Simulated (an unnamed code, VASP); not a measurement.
**One calculation of Be3ZnSe4, two programs**

```
Be Zn Se
1.0
    -3.17110    3.17110    3.17110
     3.17110   -3.17110    3.17110
     3.17110    3.17110   -3.17110
Be Zn Se
3 1 4
Direct
  0.00000 0.50000 0.50000
  0.50000 0.00000 0.50000
  0.50000 0.50000 0.00000
  0.00000 0.00000 0.00000
  0.50000 0.50000 0.50000
  0.00000 0.00000 0.50000
  0.00000 0.50000 0.00000
  0.50000 0.00000 0.00000
```

Alike in both runs: functional PBE; k mesh 3 × 3 × 3; occupations gaussian, width 0.15 eV; no spin polarisation.

The unnamed code relaxed the structure, and its values are those at the end. VASP's run is a single point on that final structure, the one shown.

```csv
,VASP,unnamed code
version,VASP 6.6.1,unnamed code
potentials or method,"VASP PAW PBE potentials, release 64 (Be, Zn, Se)","scalar-relativistic, plane waves, PAW"
plane-wave cutoff (eV),600,420
valence electrons in the cell,42,82
```

VASP gave:

| Property | Result |
| --- | --- |
| gap on the k mesh at the Fermi level (eV) | none |
| pressure (GPa) | -0.5 |

Question: Estimate the unnamed code's values.

Answer: gap on the k mesh at the Fermi level (eV): none; pressure (GPa): -0.6.

A gap of «none» marks a metal or a gap that the smearing closes. VASP's potentials hold 42 valence electrons a cell and the unnamed code's 82, so a difference there can come from the potentials and not from the codes.

The k mesh is coarse, so the values compare programs but aren't converged.

Run times:

|  | unnamed code | VASP |
| --- | --- | --- |
| wall time | 6.7 s | not given |
| run on | 1 thread | 1 core |
| processor | Intel Xeon 6975P-C (Granite Rapids) | Intel Xeon 8259CL |
| launch command | `dft run input.yaml --threads 1 --pin off --max-ram 2560MiB --backend cpu --events-out ev --progress --plain --runs-dir out` | `mpirun -np 1 vasp_std > vasp.out` |

Each run was timed once on a host shared with other jobs, which can slow it. The unnamed code's time covers its whole relaxation, of 5 steps. The unnamed code was a development build.
